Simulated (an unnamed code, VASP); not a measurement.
# Two plane-wave programs on SrTiO3

```
CELL_PARAMETERS angstrom
3.91270 0.00000 0.00000
0.00000 3.91270 0.00000
0.00000 0.00000 3.91270
ATOMIC_POSITIONS crystal
Sr 0.00000 0.00000 0.00000
Ti 0.50000 0.50000 0.50000
O 0.50000 0.00000 0.50000
O 0.50000 0.50000 0.00000
O 0.00000 0.50000 0.50000
```

Alike in both runs: task relaxation of cell and atoms; functional PBE; k mesh 6 × 6 × 6; occupations gaussian, width 0.02 eV; no spin polarisation; Hubbard terms Ti d U = 4.0 eV.

```csv
,VASP,unnamed code
version,VASP 6.6.1,unnamed code
potentials or method,"VASP PAW PBE potentials, release 64 (Sr_sv, Ti_sv, O)","scalar-relativistic, plane waves, PAW"
plane-wave cutoff (eV),600,420
valence electrons in the cell,40,40
```

VASP gave:

- gap on the k mesh at the Fermi level, each at its own relaxed structure (eV): 2.27
- relaxed volume (Å³/atom): 12.49
- relaxed length of the cell vector where the two differ most in proportion (Å): 3.967

Problem. Estimate the unnamed code's values.

Solution. gap on the k mesh at the Fermi level, each at its own relaxed structure (eV): 2.30; relaxed volume (Å³/atom): 12.30; relaxed length of the cell vector where the two differ most in proportion (Å): 3.947.

The programs project onto different local orbitals, so the same U acts differently, and such runs can settle in different states.

Run times:

|  | VASP | unnamed code |
| --- | --- | --- |
| wall time | not given | 3.4 s |
| run on | 1 core | 8 threads |
| processor | Intel Xeon 8259CL | Arm Neoverse V1 |
| launch command | `mpirun -np 1 vasp_std > vasp.out` | `dft run input.yaml --threads 8 --pin off --max-ram 14336MiB --backend cpu --events-out ev --progress --plain --runs-dir out` |

Each run was timed once on a host shared with other jobs, which can slow it. The unnamed code's time covers its whole relaxation, of 6 steps. The unnamed code was a development build. These times show the scale of the cost.
